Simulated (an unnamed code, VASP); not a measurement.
Li3Sc in VASP and in the unnamed code

```
Li Sc
1.0
     5.40043    0.00000    0.00000
     0.00000    5.40043    0.00000
     0.00000    0.00000    2.95114
Li Sc
3 1
Direct
  0.50000 0.00000 0.50000
  0.00000 0.50000 0.50000
  0.50000 0.50000 0.50000
  0.00000 0.00000 0.00000
```

Alike in both runs: task single point; functional PBE; k mesh 4 × 4 × 6; occupations gaussian, width 0.1 eV; collinear spin.

|  | VASP | unnamed code |
| --- | --- | --- |
| version | VASP 6.6.1 | unnamed code |
| potentials or method | VASP PAW PBE potentials, release 64 (Li_sv, Sc_sv) | scalar-relativistic, plane waves, PAW |
| plane-wave cutoff (eV) | 520 | 420 |
| valence electrons in the cell | 20 | 20 |

```csv
,VASP,unnamed code,unnamed code less VASP
gap on the k mesh at the Fermi level (eV),none,none,-
net moment per atom (μB),0.00,0.00,0.000
```

A gap of «none» marks a metal or a gap that the smearing closes. The unnamed code's warnings: seeded moment not kept.

Noted on VASP's run: the cutoff is under 1.25 times that of the potentials, so the pressure is a little rough.

Cost of the runs:

- unnamed code: 6.2 s of wall time on 1 thread of an Intel Xeon Platinum 8488C (Sapphire Rapids), started by `dft run input.yaml --threads 1 --pin off --max-ram 2560MiB --backend cpu --events-out ev --progress --plain --runs-dir out`.

Each time is that of a single run on a shared host, so it is rough. A time includes anything else that the run computed. The unnamed code was a development build.
